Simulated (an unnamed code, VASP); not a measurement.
## One calculation of As, two programs

```
As
1.0
     1.90432    1.09946    3.60987
    -1.90432    1.09946    3.60987
     0.00000   -2.19892    3.60987
As
2
Direct
  0.77374 0.77374 0.77374
  0.22626 0.22626 0.22626
```

Alike in both runs: task single point; functional HSE06; k mesh 7 × 7 × 7; occupations fermi-dirac, width 0.05 eV; no spin polarisation.

```csv
,VASP,unnamed code
version,VASP 6.6.1,unnamed code
potentials or method,"VASP PAW PBE potentials, release 64 (As)",plane-wave PAW DFT
plane-wave cutoff (eV),400,420
valence electrons in the cell,10,30
```

|  | VASP | unnamed code | unnamed code less VASP |
| --- | --- | --- | --- |
| pressure (GPa) | -3.2 | -2.9 | +0.31 |
| traceless stress, the component that is largest in VASP (GPa) | 0.92 | 0.83 | -0.090 |
| rms of the force components (eV/Å) | 0.203 | 0.198 | -0.0048 |

Atom by atom the forces differ by 0.005 eV/Å (rms over components). VASP's potentials hold 10 valence electrons a cell and the unnamed code's 30, so a difference there can come from the potentials and not from the codes. The unnamed code's warnings: filled band counts differ across k points, stress exchange threshold loose, stress scf threshold loose.

Run times:

|  | VASP | unnamed code |
| --- | --- | --- |
| wall time | not given | 42 s |
| run on | 1 core | 2 threads |
| processor | AMD EPYC 7R43 (Zen 3) | AMD EPYC 7R13 (Zen 3) |
| GPUs | none | 1 NVIDIA H100 GPU |
| launch command | `mpirun -np 1 vasp_std > vasp.out` | not recorded |

Each run was timed once on a shared host, so it is rough. A time includes anything else that the run computed. The unnamed code was a development build. These times show the scale of the cost.
